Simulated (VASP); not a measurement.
Write the native input for VASP 6.6.1 that does the following.

```
Task                   : single point
Functional             : PBE
Potentials or basis    : VASP PAW PBE potentials, release 64 (Pb_d)
Cutoff                 : 500 eV
k mesh                 : 6 × 6 × 6
Occupations            : gaussian, width 0.1 eV
Spin                   : no spin polarisation
Dipole correction      : no
Further INCAR settings : ALGO = Normal; EDIFF = 1e-06; NBANDS = 13
```

The structure of Pb lies in POSCAR:

```
Pb
1.0
    3.2505448313      0.0000000000      0.0000000000
    0.0000000000      3.2505448313      0.0000000000
    0.0000000000      0.0000000000      3.2505448313
Pb
1
Direct
    0.0000000000      0.0000000000      0.0000000000
```

These files were run (other wordings do the same):

INCAR

```
PREC = Accurate
ENCUT = 500
EDIFF = 1E-6
ISMEAR = 0
SIGMA = 0.1
LREAL = False
LASPH = True
NELM = 120
ALGO = Normal
ISIF = 2
LWAVE = False
LCHARG = False
GGA = PE
NBANDS = 13
GGA_COMPAT = False
```

KPOINTS

```
Automatic mesh
0
Gamma
  6 6 6
```

Potentials or basis: VASP PAW PBE potentials, release 64 (Pb_d).

The run is started by

```sh
$ cat potpaw_PBE.64/Pb_d/POTCAR > POTCAR
$ mpirun -np 1 vasp_std > vasp.out
```

Results of the run:

| Quantity | Value |
| --- | --- |
| Pressure | -0.1 GPa |
| Band gap on the k mesh | zero (band 7 reaches 10.58 eV, above the bottom of band 8 at 3.97 eV) |

Caveat: spin-orbit coupling is left out, which moves the levels of the heavy elements.

Wall time 7.5 s on 1 thread of AMD EPYC 7R43 64-Core Processor (Zen 3), on a shared host, peak memory 0.1 GiB.
